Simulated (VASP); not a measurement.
# CoW3 (P4/mmm) in VASP: a series of runs

The runs below take CoW3 through single point, with PBEsol.

Program: VASP 6.6.1. These are calculated values, not measurements. Logs are shortened: lines on timing, memory, paths and dates and some standing lists are left out, and cuts for length are marked.

## Step 1: The cell of the first run

Symmetry: P4/mmm, No. 123, tetragonal system. The conventional cell has a = 3.858 Å, b = 3.858 Å, c = 3.955 Å, α = 90.00°, β = 90.00°, γ = 90.00°. Within 3.6 Å of Co (site symmetry 4/mmm) lie 12 W at 2.73 to 2.76 Å. W (site symmetry mmm) has 8 W at 2.73 to 2.76 Å and 4 Co at 2.76 Å within 3.6 Å. Within 3.6 Å of W (site symmetry 4/mmm) lie 4 Co at 2.73 Å and 8 W at 2.76 Å.

## Step 2: Single point, PBEsol (strain +0.000 along x and y, +0.025 along z)

File INCAR:

```
SYSTEM = CoW3
PREC     = Accurate       ! precision mode
ENCUT    = 520            ! plane-wave cutoff, eV
EDIFF    = 1E-6           ! SCF threshold, eV
ISMEAR   = 0              ! smearing method
SIGMA    = 0.15           ! smearing width, eV
LREAL    = .FALSE.        ! projectors in reciprocal space
LASPH    = .TRUE.         ! aspherical terms in the spheres
NELM     = 60             ! most SCF steps
ALGO     = Fast           ! electronic algorithm
ISIF     = 2              ! what is computed and relaxed
LWAVE    = .FALSE.        ! write WAVECAR
LCHARG   = .FALSE.        ! write CHGCAR
GGA      = PS             ! functional
NBANDS   = 34             ! bands
```

File KPOINTS:

```
regular mesh
0
G
  12 12 12
  0 0 0
```

File POSCAR:

```
CoW3
1.0
    3.8582449768      0.0000000000      0.0000000000
    0.0000000000      3.8582449768      0.0000000000
    0.0000000000      0.0000000000      3.9547011012
Co W
1 3
Direct
    0.0000000000      0.0000000000      0.0000000000
    0.0000000000      0.5000000000      0.5000000000
    0.5000000000      0.0000000000      0.5000000000
    0.5000000000      0.5000000000      0.0000000000
```

Potentials or basis: VASP PAW PBE potentials, release 64 (Co, W_sv).

Launch:

```sh
$ cat potpaw_PBE.64/Co/POTCAR potpaw_PBE.64/W_sv/POTCAR > POTCAR
$ mpirun -np 1 vasp_std > vasp.out
```

OUTCAR:

```text
SYSTEM = CoW3
   PREC = Accurate
   ENCUT = 520
   EDIFF = 1E-6
   ISMEAR = 0
   LREAL = .FALSE.
   LASPH = .TRUE.
   NELM = 60
   ISIF = 2
   GGA = PS

 ion  position               nearest neighbor table
   1  0.000  0.000  0.000-   4 2.73   4 2.73   4 2.73   4 2.73   3 2.76   2 2.76   3 2.76   2 2.76
                             3 2.76   2 2.76   3 2.76   2 2.76
   2  0.000  0.500  0.500-   3 2.73   3 2.73   3 2.73   3 2.73   4 2.76   1 2.76   1 2.76   1 2.76
                             4 2.76   4 2.76   4 2.76   1 2.76
   3  0.500  0.000  0.500-   2 2.73   2 2.73   2 2.73   2 2.73   4 2.76   1 2.76   4 2.76   4 2.76
                             1 2.76   4 2.76   1 2.76   1 2.76
   4  0.500  0.500  0.000-   1 2.73   1 2.73   1 2.73   1 2.73   3 2.76   2 2.76   3 2.76   3 2.76
                             3 2.76   2 2.76   2 2.76   2 2.76

  LATTYP: Found a simple tetragonal cell.
 ALAT       =     3.8582449768
 C/A-ratio  =     1.0250000000

  Lattice vectors:

 A1 = (   3.8582449768,   0.0000000000,   0.0000000000)
 A2 = (   0.0000000000,   3.8582449768,   0.0000000000)
 A3 = (   0.0000000000,   0.0000000000,   3.9547011012)

Analysis of symmetry for initial positions (statically):
=====================================================================
 Subroutine PRICEL returns:
 Original cell was already a primitive cell.

 Routine SETGRP: Setting up the symmetry group for a
 simple tetragonal supercell.

 Subroutine GETGRP returns: Found 16 space group operations
 (whereof 16 operations were pure point group operations)
 out of a pool of 16 trial point group operations.

The static configuration has the point symmetry D_4h.

Analysis of symmetry for dynamics (positions and initial velocities):
=====================================================================
 Subroutine PRICEL returns:
 Original cell was already a primitive cell.

 Routine SETGRP: Setting up the symmetry group for a
 simple tetragonal supercell.

 Subroutine GETGRP returns: Found 16 space group operations
 (whereof 16 operations were pure point group operations)
 out of a pool of 16 trial point group operations.

The dynamic configuration has the point symmetry D_4h.

 Subroutine INISYM returns: Found 16 space group operations
 (whereof 16 operations are pure point group operations),
 and found     1 'primitive' translations

----------------------------------------------------------------------------------------

                                     Primitive cell

  volume of cell :      58.8699

  direct lattice vectors                    reciprocal lattice vectors
     3.858244977  0.000000000  0.000000000     0.259185201  0.000000000  0.000000000
     0.000000000  3.858244977  0.000000000     0.000000000  0.259185201  0.000000000
     0.000000000  0.000000000  3.954701101     0.000000000  0.000000000  0.252863611

  length of vectors
     3.858244977  3.858244977  3.954701101     0.259185201  0.259185201  0.252863611

  position of ions in fractional coordinates (direct lattice)
     0.000000000  0.000000000  0.000000000
     0.000000000  0.500000000  0.500000000
     0.500000000  0.000000000  0.500000000
     0.500000000  0.500000000  0.000000000

  ion indices of the primitive-cell ions
   primitive index   ion index
                 1           1
                 2           2
                 3           3
                 4           4

----------------------------------------------------------------------------------------

 KPOINTS: regular mesh

Automatic generation of k-mesh.
 Grid dimensions read from file:
 generate k-points for:   12   12   12

 Generating k-lattice:

  Cartesian coordinates                     Fractional coordinates (reciprocal lattice)
     0.021598767  0.000000000  0.000000000     0.083333333  0.000000000  0.000000000
     0.000000000  0.021598767  0.000000000     0.000000000  0.083333333  0.000000000
     0.000000000  0.000000000  0.021071968     0.000000000  0.000000000  0.083333333

  Length of vectors
     0.021598767  0.021598767  0.021071968

[... 44 lines left out ...]
  energy-cutoff  :      520.00
  volume of cell :       58.87
 maximum number of plane-waves:      1608
 NGX is ok and might be reduce to    30
   NGX = 15   NGY = 15   NGZ = 15

 number of electron      51.0000001 magnetization

 Free energy of the ion-electron system (eV)
  ---------------------------------------------------
  ext. energy  EPLUGINS =         0.00000000
  ---------------------------------------------------
  free energy    TOTEN  =       -48.12695156 eV

  energy without entropy =      -48.07360013  energy(sigma->0) =      -48.10027585

 E-fermi :  10.4633     XC(G=0): -13.6703

 val. band max:       10.4625213531   @ k =   0.0000   0.0000   0.1667
 cond. band min:      10.4642718461   @ k =   0.1667   0.1667   0.4167
 fundamental gap:      0.0017504930
 Fermi energy:        10.4633435385

 k-point     1 :       0.0000    0.0000    0.0000
  band No.  band energies     occupation
      1     -63.1765      2.00000
      2     -63.0243      2.00000
      3     -62.9826      2.00000
      4     -27.8749      2.00000
      5     -27.8710      2.00000
      6     -27.8710      2.00000
[... 26 lines left out ...]
     33      16.2425      0.00000
     34      17.0142      0.00000

 k-point     2 :       0.0833    0.0000    0.0000
  band No.  band energies     occupation
      1     -63.1741      2.00000
      2     -63.0246      2.00000
      3     -62.9848      2.00000
      4     -27.8648      2.00000
      5     -27.8601      2.00000
      6     -27.8555      2.00000
[... 26 lines left out ...]
     33      16.0604      0.00000
     34      17.0272      0.00000

 k-point     3 :       0.1667    0.0000    0.0000
  band No.  band energies     occupation
      1     -63.1670      2.00000
      2     -63.0258      2.00000
      3     -62.9906      2.00000
      4     -27.8357      2.00000
      5     -27.8290      2.00000
      6     -27.8097      2.00000
[... 26 lines left out ...]
     33      15.5534      0.00000
     34      17.2064      0.00000
[... 704 lines left out ...]
 k-point    23 :       0.3333    0.3333    0.0000
  band No.  band energies     occupation
      1     -63.1178      2.00000
      2     -63.0354      2.00000
      3     -63.0293      2.00000
      4     -27.8377      2.00000
      5     -27.6082      2.00000
      6     -27.5847      2.00000
[... 26 lines left out ...]
     33      14.4157      0.00000
     34      14.7413      0.00000

 k-point    24 :       0.4167    0.3333    0.0000
  band No.  band energies     occupation
      1     -63.1086      2.00000
      2     -63.0412      2.00000
      3     -63.0324      2.00000
      4     -27.8184      2.00000
      5     -27.6922      2.00000
      6     -27.5253      2.00000
[... 26 lines left out ...]
     33      14.0798      0.00000
     34      14.6645      0.00000

 [... further k-points ...]

------------------------ aborting loop because EDIFF is reached ----------------------------------------

  FORCE on cell =-STRESS in cart. coord.  units (eV):
  Direction    XX          YY          ZZ          XY          YZ          ZX
  --------------------------------------------------------------------------------------
  -------------------------------------------------------------------------------------
  Total       -2.2318316     -2.2318316     -2.5867101      0.0000000      0.0000000      0.0000000
  in kB      -60.7405516    -60.7405516    -70.3987721      0.0000000      0.0000000      0.0000000
  external PRESSURE =     -63.9599584 kB  Pullay stress =       0.0000000 kB

 VOLUME and BASIS-vectors are now :
 -----------------------------------------------------------------------------
  energy-cutoff  :      520.00
  volume of cell :       58.87
      direct lattice vectors                 reciprocal lattice vectors
     3.858244977  0.000000000  0.000000000     0.259185201  0.000000000  0.000000000
     0.000000000  3.858244977  0.000000000     0.000000000  0.259185201  0.000000000
     0.000000000  0.000000000  3.954701101     0.000000000  0.000000000  0.252863611

 POSITION                                       TOTAL-FORCE (eV/Angst)
 -----------------------------------------------------------------------------------
      0.00000      0.00000      0.00000         0.000000      0.000000      0.000000
      0.00000      1.92912      1.97735         0.000000      0.000000      0.000000
      1.92912      0.00000      1.97735         0.000000      0.000000      0.000000
      1.92912      1.92912      0.00000         0.000000      0.000000      0.000000
 -----------------------------------------------------------------------------------
    total drift:                                0.000000      0.000000     -0.000000

  FREE ENERGIE OF THE ION-ELECTRON SYSTEM (eV)
  ---------------------------------------------------
  free  energy   TOTEN  =       -48.1269515603 eV

  energy  without entropy=      -48.0736001330  energy(sigma->0) =      -48.10027585
```

Wall time 3.9 min (1 thread of Intel Xeon 6975P-C (Granite Rapids), shared host); peak memory 0.41 GiB.

Results:

```yaml
Free_energy: -48.1270 eV
Pressure: -6.4 GPa
Band_gap_on_the_k_mesh: zero (an odd number of electrons rules out a gap without spin polarisation)
```

Caveat: the cell differs from its parent crystal (strain +0.000 along x and y, +0.025 along z); the cell stands under tension; the PAW data sets were made with another functional, which shifts forces and pressure a little; spin-orbit coupling is left out, which moves the levels of the heavy elements; the run has no spin polarisation.

## Step 3: Single point, PBEsol (strain +0.025 along x and y, -0.025 along z)

File INCAR:

```
PREC = Accurate
ENCUT = 520
EDIFF = 1E-6
ISMEAR = 0
SIGMA = 0.15
LREAL = False
LASPH = True
NELM = 80
ALGO = Fast
ISIF = 2
LWAVE = False
LCHARG = False
GGA = PS
NBANDS = 34
```

File KPOINTS:

```
Automatic mesh
0
Gamma
  12 12 12
```

File POSCAR:

```
CoW3
1.0
    3.9547011012      0.0000000000      0.0000000000
    0.0000000000      3.9547011012      0.0000000000
    0.0000000000      0.0000000000      3.7617888524
Co W
1 3
Direct
    0.0000000000      0.0000000000      0.0000000000
    0.0000000000      0.5000000000      0.5000000000
    0.5000000000      0.0000000000      0.5000000000
    0.5000000000      0.5000000000      0.0000000000
```

Potentials or basis: VASP PAW PBE potentials, release 64 (Co, W_sv).

Launch:

```sh
$ cat potpaw_PBE.64/Co/POTCAR potpaw_PBE.64/W_sv/POTCAR > POTCAR
$ mpirun -np 1 vasp_std > vasp.out
```

Wall time 3.9 min (1 thread of Intel Xeon 6975P-C (Granite Rapids), shared host); peak memory 0.41 GiB.

It converged, with:

| Property | Result |
| --- | --- |
| Free energy | -48.1247 eV |
| Pressure | -6.1 GPa |
| Band gap on the k mesh | zero (an odd number of electrons rules out a gap without spin polarisation) |

Stress tensor (GPa, compression positive):
```
-6.33  0.00  0.00
 0.00 -6.33  0.00
 0.00  0.00 -5.59
```

Levels at points of the mesh, in eV from the Fermi level:
| k point | band 23 | band 24 | band 25 | band 26 | band 27 | band 28 |
| --- | --- | --- | --- | --- | --- | --- |
| (0.00, 0.00, 0.00) | 0.22 | 0.52 | 2.73 | 2.73 | 2.84 | 2.93 |
| (0.50, 0.00, 0.00) | -1.11 | -0.19 | 0.29 | 0.30 | 0.48 | 1.00 |
| (0.50, 0.50, 0.00) | -1.84 | -1.82 | -0.98 | 0.52 | 0.52 | 0.84 |
| (0.00, 0.00, 0.50) | -0.89 | 0.10 | 0.10 | 0.53 | 0.85 | 1.00 |
| (0.50, 0.00, 0.50) | -2.00 | -1.79 | -0.92 | 0.57 | 0.59 | 1.10 |
| (0.50, 0.50, 0.50) | -0.52 | -0.52 | 0.45 | 0.50 | 0.50 | 1.16 |

Caveat: the cell differs from its parent crystal (strain +0.025 along x and y, -0.025 along z); the cell stands under tension; the PAW data sets were made with another functional, which shifts forces and pressure a little; spin-orbit coupling is left out, which moves the levels of the heavy elements; the run has no spin polarisation.

## Step 4: Single point, PBEsol (strain -0.025 along x and y, -0.050 along z)

File INCAR:

```
SYSTEM = CoW3
ALGO = Fast
EDIFF = 1E-6
ENCUT = 520
GGA = PS
ISIF = 2
ISMEAR = 0
LASPH = .TRUE.
LCHARG = .FALSE.
LREAL = .FALSE.
LWAVE = .FALSE.
NBANDS = 34
NELM = 60
PREC = Accurate
SIGMA = 0.15
```

File KPOINTS:

```
k-points
0
G
  12 12 12
  0 0 0
```

File POSCAR:

```
CoW3
1.0
    3.7617888524      0.0000000000      0.0000000000
    0.0000000000      3.7617888524      0.0000000000
    0.0000000000      0.0000000000      3.6653327280
Co W
1 3
Direct
    0.0000000000      0.0000000000      0.0000000000
    0.0000000000      0.5000000000      0.5000000000
    0.5000000000      0.0000000000      0.5000000000
    0.5000000000      0.5000000000      0.0000000000
```

Launch:

```sh
$ cat potpaw_PBE.64/Co/POTCAR potpaw_PBE.64/W_sv/POTCAR > POTCAR
$ mpirun -np 1 vasp_std > vasp.out
```

Wall time 5.8 min (1 thread of Intel Xeon 6975P-C (Granite Rapids), shared host); peak memory 0.37 GiB.

The run converged. Its results:

```
Free energy            : -47.5194 eV
Pressure               : 38.8 GPa
Band gap on the k mesh : zero (an odd number of electrons rules out a gap without spin polarisation)
```

Stress tensor (GPa, compression positive):
```
38.38  0.00  0.00
 0.00 38.38  0.00
 0.00  0.00 39.58
```

Levels at points of the mesh, in eV from the Fermi level:
| k point | band 21 | band 22 | band 23 | band 24 | band 25 | band 26 | band 27 | band 28 | band 29 | band 30 |
| --- | --- | --- | --- | --- | --- | --- | --- | --- | --- | --- |
| (0.00, 0.00, 0.00) | -1.40 | -1.14 | 0.38 | 0.58 | 3.38 | 3.45 | 3.45 | 3.51 | 3.51 | 4.07 |
| (0.50, 0.00, 0.00) | -2.28 | -2.14 | -1.26 | -0.10 | 0.34 | 0.36 | 0.60 | 1.19 | 2.06 | 2.11 |
| (0.50, 0.50, 0.00) | -2.21 | -2.21 | -2.21 | -2.17 | -1.16 | 0.62 | 0.62 | 0.96 | 0.96 | 1.11 |
| (0.00, 0.00, 0.50) | -2.20 | -2.20 | -1.13 | 0.23 | 0.23 | 0.35 | 0.91 | 1.08 | 1.93 | 1.93 |
| (0.50, 0.00, 0.50) | -2.44 | -2.35 | -2.34 | -2.13 | -1.13 | 0.66 | 0.67 | 1.10 | 1.13 | 1.27 |
| (0.50, 0.50, 0.50) | -1.41 | -1.32 | -0.88 | -0.88 | 0.75 | 0.79 | 0.79 | 1.82 | 2.76 | 2.98 |

Caveat: the cell differs from its parent crystal (strain -0.025 along x and y, -0.050 along z); the cell stands under pressure; the PAW data sets were made with another functional, which shifts forces and pressure a little; spin-orbit coupling is left out, which moves the levels of the heavy elements; the run has no spin polarisation.

## Step 5: Single point, PBEsol (strain +0.000 along x and y, -0.050 along z)

File INCAR:

```
SYSTEM = CoW3
PREC = Accurate ; ENCUT = 520
EDIFF = 1E-7 ; ISMEAR = 0
SIGMA = 0.15 ; LREAL = .False.
LASPH = .True. ; NELM = 60
ALGO = Fast ; ISIF = 2
LWAVE = .False. ; LCHARG = .False.
GGA = PS ; NBANDS = 34
```

File KPOINTS:

```
regular mesh
0
Gamma
  12 12 12
  0 0 0
```

Changes to POSCAR since step 4:

```diff
@@ -2,4 +2,4 @@
 1.0
-    3.7617888524      0.0000000000      0.0000000000
-    0.0000000000      3.7617888524      0.0000000000
+    3.8582449768      0.0000000000      0.0000000000
+    0.0000000000      3.8582449768      0.0000000000
     0.0000000000      0.0000000000      3.6653327280
```

Launch:

```sh
$ cat potpaw_PBE.64/Co/POTCAR potpaw_PBE.64/W_sv/POTCAR > POTCAR
$ mpirun -np 1 vasp_std > vasp.out
```

It took 7.7 min on 1 thread of Intel Xeon 6975P-C (Granite Rapids), shared host; peak memory 0.39 GiB.

The run converged. Its results:

| Item | Value |
| --- | --- |
| Free energy | -47.9851 eV |
| Pressure | 18.0 GPa |
| Band gap on the k mesh | zero (an odd number of electrons rules out a gap without spin polarisation) |

Stress tensor (GPa, compression positive):
```
17.59  0.00  0.00
 0.00 17.59  0.00
 0.00  0.00 18.87
```

Levels at points of the mesh, in eV from the Fermi level:
| k point | band 21 | band 22 | band 23 | band 24 | band 25 | band 26 | band 27 | band 28 | band 29 | band 30 |
| --- | --- | --- | --- | --- | --- | --- | --- | --- | --- | --- |
| (0.00, 0.00, 0.00) | -1.37 | -0.90 | 0.24 | 0.59 | 3.05 | 3.05 | 3.12 | 3.24 | 3.24 | 4.14 |
| (0.50, 0.00, 0.00) | -2.24 | -1.98 | -1.23 | -0.23 | 0.33 | 0.35 | 0.48 | 1.11 | 1.88 | 2.02 |
| (0.50, 0.50, 0.00) | -2.05 | -2.01 | -2.01 | -1.98 | -1.10 | 0.55 | 0.55 | 0.85 | 0.85 | 0.97 |
| (0.00, 0.00, 0.50) | -2.10 | -2.10 | -0.99 | 0.12 | 0.12 | 0.59 | 0.93 | 1.07 | 1.68 | 1.68 |
| (0.50, 0.00, 0.50) | -2.27 | -2.26 | -2.24 | -1.99 | -1.03 | 0.63 | 0.63 | 1.14 | 1.19 | 1.28 |
| (0.50, 0.50, 0.50) | -1.38 | -1.14 | -0.61 | -0.61 | 0.59 | 0.65 | 0.65 | 1.52 | 2.47 | 2.86 |

Caveat: the cell differs from its parent crystal (strain +0.000 along x and y, -0.050 along z); the cell stands under pressure; the PAW data sets were made with another functional, which shifts forces and pressure a little; spin-orbit coupling is left out, which moves the levels of the heavy elements; the run has no spin polarisation. Spin polarisation is off, so any magnetic state and its effect on volume and gap are missing.

## Step 6: Overview

| cell | further INCAR settings | gap on the mesh (eV) | pressure (GPa) |
| --- | --- | --- | --- |
| a = 3.858, b = 3.858, c = 3.955 Å, 4 atoms | ALGO = Fast; EDIFF = 1e-06; NBANDS = 34 | none | -6.4 |
| a = 3.955, b = 3.955, c = 3.762 Å, 4 atoms | ALGO = Fast; EDIFF = 1e-06; NBANDS = 34 | none | -6.1 |
| a = 3.762, b = 3.762, c = 3.665 Å, 4 atoms | ALGO = Fast; EDIFF = 1e-06; NBANDS = 34 | none | 38.8 |
| a = 3.858, b = 3.858, c = 3.665 Å, 4 atoms | ALGO = Fast; EDIFF = 1e-07; NBANDS = 34 | none | 18.0 |

Alike in all rows: task single point; level PBEsol; potentials or basis VASP PAW PBE potentials, release 64 (Co, W_sv); no spin polarisation; k mesh 12 × 12 × 12; cutoff (eV) 520; smearing gaussian 0.15 eV.

Caveats: the PAW data sets were made with another functional, which shifts forces and pressure a little; spin-orbit coupling is left out, which moves the levels of the heavy elements; the run has no spin polarisation; the cell stands under tension (at least some runs); the cell stands under pressure (at least some runs).

Total energies depend on the potentials used, so only differences within one code and one set of settings carry meaning.
